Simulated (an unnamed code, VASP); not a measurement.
**MnH2O2 in VASP and in the unnamed code**

INCAR

```
SYSTEM = MnH2O2
PREC = Accurate ; ENCUT = 520
EDIFF = 1E-6 ; ISMEAR = -1
SIGMA = 0.05 ; LREAL = .FALSE.
LASPH = .TRUE. ; NELM = 150
ALGO = Normal ; ISIF = 2
LWAVE = .FALSE. ; LCHARG = .FALSE.
ISPIN = 2 ; MAGMOM = 4 0 0 0 0
LORBIT = 11 ; LMAXMIX = 4
GGA = PS ; NBANDS = 26
```

Contents of KPOINTS:

```
regular mesh
0
G
  9 9 6
  0 0 0
```

Contents of POSCAR:

```
MnH2O2
1.0
    3.2500000000      0.0000000000      0.0000000000
   -1.6250000000      2.8145825623      0.0000000000
    0.0000000000      0.0000000000      4.4800000000
Mn O H
1 2 2
Direct
    0.0000000000      0.0000000000      0.0000000000
    0.6666666667      0.3333333333      0.7740000000
    0.3333333333      0.6666666667      0.2260000000
    0.6666666667      0.3333333333      0.5540000000
    0.3333333333      0.6666666667      0.4460000000
```

Contents of input.yaml:

```yaml
crystal:
  lattice:
    - [3.25, 0.0, 0.0]
    - [-1.625, 2.8145825623, 0.0]
    - [0.0, 0.0, 4.48]
  atoms:
    - { symbol: Mn, position: [0.0, 0.0, 0.0], spin: 4.0 }
    - { symbol: O, position: [0.6666666667, 0.3333333333, 0.774] }
    - { symbol: O, position: [0.3333333333, 0.6666666667, 0.226] }
    - { symbol: H, position: [0.6666666667, 0.3333333333, 0.554] }
    - { symbol: H, position: [0.3333333333, 0.6666666667, 0.446] }
hamiltonian:
  xc: pbesol
  pseudopotentials: { kind: paw }
magnetization:
  spin_polarized: true
kpoints:
  mp_grid: { grid: [9, 9, 6] }
scf:
  occupations: { method: fermi_dirac, width: 0.05 }
output:
  forces: true
  stress: true
  eigenvalues: true
```

Alike in both runs: task single point; functional PBEsol; k mesh 9 × 9 × 6; occupations fermi-dirac, width 0.05 eV; collinear spin.

|  | VASP | unnamed code |
| --- | --- | --- |
| version | VASP 6.6.1 | unnamed code |
| potentials or method | VASP PAW PBE potentials, release 64 (Mn_pv, O, H) | unnamed-code PAW |
| plane-wave cutoff (eV) | 520 | 420 |
| valence electrons in the cell | 27 | 29 |

```tsv
	VASP	unnamed code	unnamed code less VASP
pressure (GPa)	6.5	6.2	-0.30
traceless stress, the component that is largest in VASP (GPa)	-1.50	-2.15	-0.646
rms of the force components (eV/Å)	0.301	0.338	+0.0367
net moment per atom (μB)	1.00	1.00	0.000
size of the moment on the site where the two differ most (μB)	4.47	4.10	-0.374
```

VASP's potentials were made for PBE, not for PBEsol. Site moments also hang on the region over which each program counts them. Atom by atom the forces differ by 0.053 eV/Å (rms over components). VASP's potentials hold 27 valence electrons a cell and the unnamed code's 29, so a difference there can come from the potentials and not from the codes.

Cost of the runs:

|  | VASP | unnamed code |
| --- | --- | --- |
| wall time | not given | 5 s |
| run on | 1 core | 2 threads |
| processor | Intel Xeon 6975P-C (Granite Rapids) | Arm Neoverse V2 |
| launch command | `mpirun -np 1 vasp_std > vasp.out` | `dft run input.yaml --threads 2 --pin off --max-ram 5632MiB --backend cpu --events-out ev --progress --plain --runs-dir out` |

Each time is that of a single run on a host shared with other jobs, which can slow it. A time includes anything else that the run computed. The unnamed code was a development build. These times show the scale of the cost.
